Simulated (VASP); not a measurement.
# Ge2Sb2Te5 (P-3m1) in VASP: a series of runs, part 2 of 2

VASP 6.6.1. Earlier steps stand in the parts before.

### Step 3. Single point, PBE

The input, INCAR:

```
SYSTEM = Ge2Sb2Te5
PREC     = Accurate       ! precision mode
ENCUT    = 500            ! plane-wave cutoff, eV
EDIFF    = 1E-6           ! SCF threshold, eV
ISMEAR   = 0              ! smearing method
SIGMA    = 0.02           ! smearing width, eV
LREAL    = .FALSE.        ! projectors in reciprocal space
LASPH    = .TRUE.         ! aspherical terms in the spheres
NELM     = 120            ! most SCF steps
ALGO     = Normal         ! electronic algorithm
ISIF     = 2              ! what is computed and relaxed
LWAVE    = .FALSE.        ! write WAVECAR
LCHARG   = .TRUE.         ! write CHGCAR
GGA      = PE             ! functional
LELF     = .TRUE.         ! ELF
LVHAR    = .TRUE.       
NBANDS   = 44             ! bands
GGA_COMPAT= .FALSE.
```

The input, KPOINTS:

```
regular mesh
0
G
  9 9 2
  0 0 0
```

The input, POSCAR:

```
Ge2Sb2Te5
1.0
    4.2933877925      0.0000000000      0.0000000000
   -2.1466938963      3.7181828966      0.0000000000
    0.0000000000      0.0000000000     17.6337904847
Ge Sb Te
2 2 5
Direct
    0.3333333333      0.6666666667      0.9017876881
    0.6666666667      0.3333333333      0.0982123119
    0.0000000000      0.0000000000      0.6905814104
    0.0000000000      0.0000000000      0.3094185896
    0.0000000000      0.0000000000      0.0000000000
    0.6666666667      0.3333333333      0.8059107430
    0.3333333333      0.6666666667      0.1940892570
    0.3333333333      0.6666666667      0.5935881901
    0.6666666667      0.3333333333      0.4064118099
```

Potentials or basis: VASP PAW PBE potentials, release 64 (Ge_d, Sb, Te).

Started as:

```sh
> cat potpaw_PBE.64/Ge_d/POTCAR potpaw_PBE.64/Sb/POTCAR potpaw_PBE.64/Te/POTCAR > POTCAR
> mpirun -np 1 vasp_std > vasp.out
```

OUTCAR:

```text
SYSTEM = Ge2Sb2Te5
   PREC = Accurate
   ENCUT = 500
   EDIFF = 1E-6
   ISMEAR = 0
   LREAL = .FALSE.
   LASPH = .TRUE.
   NELM = 120
   ISIF = 2
   GGA = PE

 ion  position               nearest neighbor table
   1  0.333  0.667  0.902-   6 3.00   6 3.00   6 3.00   5 3.02   5 3.02   5 3.02
   2  0.667  0.333  0.098-   7 3.00   7 3.00   7 3.00   5 3.02   5 3.02   5 3.02
   3  0.000  0.000  0.691-   8 3.01   8 3.01   8 3.01   6 3.21   6 3.21   6 3.21
   4  0.000  0.000  0.309-   9 3.01   9 3.01   9 3.01   7 3.21   7 3.21   7 3.21
   5  0.000  0.000  0.000-   1 3.02   2 3.02   2 3.02   1 3.02   2 3.02   1 3.02
   6  0.667  0.333  0.806-   1 3.00   1 3.00   1 3.00   3 3.21   3 3.21   3 3.21
   7  0.333  0.667  0.194-   2 3.00   2 3.00   2 3.00   4 3.21   4 3.21   4 3.21
   8  0.333  0.667  0.594-   3 3.01   3 3.01   3 3.01
   9  0.667  0.333  0.406-   4 3.01   4 3.01   4 3.01

  LATTYP: Found a hexagonal cell.
 ALAT       =     4.2933877925
 C/A-ratio  =     4.1071972384

  Lattice vectors:

 A1 = (   4.2933877925,   0.0000000000,   0.0000000000)
 A2 = (  -2.1466938963,   3.7181828966,   0.0000000000)
[... 198 lines left out ...]
  band No.  band energies     occupation
      1     -19.0641      2.00000
      2     -19.0641      2.00000
      3     -19.0635      2.00000
      4     -19.0635      2.00000
      5     -19.0601      2.00000
      6     -19.0598      2.00000
[... 1117 lines left out ...]
     43       9.8010      0.00000
     44      10.7885      0.00000

------------------------ aborting loop because EDIFF is reached ----------------------------------------

  FORCE on cell =-STRESS in cart. coord.  units (eV):
  Direction    XX          YY          ZZ          XY          YZ          ZX
  --------------------------------------------------------------------------------------
  -------------------------------------------------------------------------------------
  Total       -0.4017034     -0.4017034     -0.3456700      0.0000000      0.0000000     -0.0000000
  in kB       -2.2863331     -2.2863331     -1.9674141      0.0000000      0.0000000     -0.0000000
  external PRESSURE =      -2.1800268 kB  Pullay stress =       0.0000000 kB

 VOLUME and BASIS-vectors are now :
 -----------------------------------------------------------------------------
  energy-cutoff  :      500.00
  volume of cell :      281.50
      direct lattice vectors                 reciprocal lattice vectors
     4.293387792  0.000000000  0.000000000     0.232916300  0.134474289  0.000000000
    -2.146693896  3.718182897  0.000000000     0.000000000  0.268948577  0.000000000
     0.000000000  0.000000000 17.633790485     0.000000000  0.000000000  0.056709305

 POSITION                                       TOTAL-FORCE (eV/Angst)
 -----------------------------------------------------------------------------------
     -0.00000      2.47879     15.90194        -0.000000     -0.000000     -0.006464
      2.14669      1.23939      1.73186         0.000000      0.000000      0.006464
      0.00000      0.00000     12.17757        -0.000000     -0.000000      0.016802
      0.00000      0.00000      5.45622         0.000000      0.000000     -0.016802
      0.00000      0.00000      0.00000         0.000000      0.000000      0.000000
      2.14669      1.23939     14.21126        -0.000000     -0.000000     -0.011047
     -0.00000      2.47879      3.42253         0.000000      0.000000      0.011047
     -0.00000      2.47879     10.46721        -0.000000      0.000000     -0.012951
      2.14669      1.23939      7.16658         0.000000     -0.000000      0.012951
 -----------------------------------------------------------------------------------
    total drift:                                0.000000      0.000000      0.000000

  FREE ENERGIE OF THE ION-ELECTRON SYSTEM (eV)
  ---------------------------------------------------
  free  energy   TOTEN  =       -33.9980526869 eV

  energy  without entropy=      -33.9980526869  energy(sigma->0) =      -33.99805269
```

OSZICAR:

```text
N       E                     dE             d eps       ncg     rms          rms(c)
DAV:   1     0.583236896900E+03    0.58324E+03   -0.26572E+04  2636   0.196E+03
DAV:   2     0.603184379852E+02   -0.52292E+03   -0.50142E+03  2264   0.547E+02
[... 11 lines left out ...]
DAV:  14    -0.339984097475E+02    0.10705E-04   -0.70793E-05  2408   0.302E-02    0.465E-01
DAV:  15    -0.339984342631E+02   -0.24516E-04   -0.39042E-06  2404   0.901E-03    0.472E-01
DAV:  16    -0.339981017207E+02    0.33254E-03   -0.36096E-04  2528   0.610E-02    0.364E-01
DAV:  17    -0.339980497085E+02    0.52012E-04   -0.68399E-05  2176   0.296E-02    0.327E-01
DAV:  18    -0.339980528502E+02   -0.31418E-05   -0.55763E-06  2332   0.865E-03    0.320E-01
DAV:  19    -0.339980526869E+02    0.16333E-06   -0.23978E-07  1312   0.257E-03
   1 F= -.33998053E+02 E0= -.33998053E+02  d E =-.557267E-19
```

stdout:

```text
POSCAR found type information on POSCAR GeSbTe
 POSCAR found :  3 types and       9 ions
 scaLAPACK will be used
 LDA part: xc-table for (Slater+PW92), standard interpolation
 POSCAR, INCAR and KPOINTS ok, starting setup
 FFT: planning ... GRIDC
 FFT: planning ... GRID_SOFT
 FFT: planning ... GRID
 WAVECAR not read
 entering main loop
```

Wall time 15 min (1 thread of Oxide Virtual Turin-like, shared host); peak memory 0.51 GiB.

What came out:

| Property | Result |
| --- | --- |
| Free energy | -33.9981 eV |
| Pressure | -0.2 GPa |
| Largest force | 0.017 eV/Å |
| Band gap on the k mesh | 0.58 eV |

Forces on the atoms (eV/Å):
```
Ge   0.000  0.000 -0.006
Ge   0.000  0.000  0.006
Sb   0.000  0.000  0.017
Sb   0.000  0.000 -0.017
Te   0.000  0.000  0.000
Te   0.000  0.000 -0.011
Te   0.000  0.000  0.011
Te   0.000  0.000 -0.013
Te   0.000  0.000  0.013
```

Caveat: spin-orbit coupling is left out, which moves the levels of the heavy elements; this functional lacks dispersion, which binds layers or chains, so the pressure and a relaxed spacing across them are unreliable.
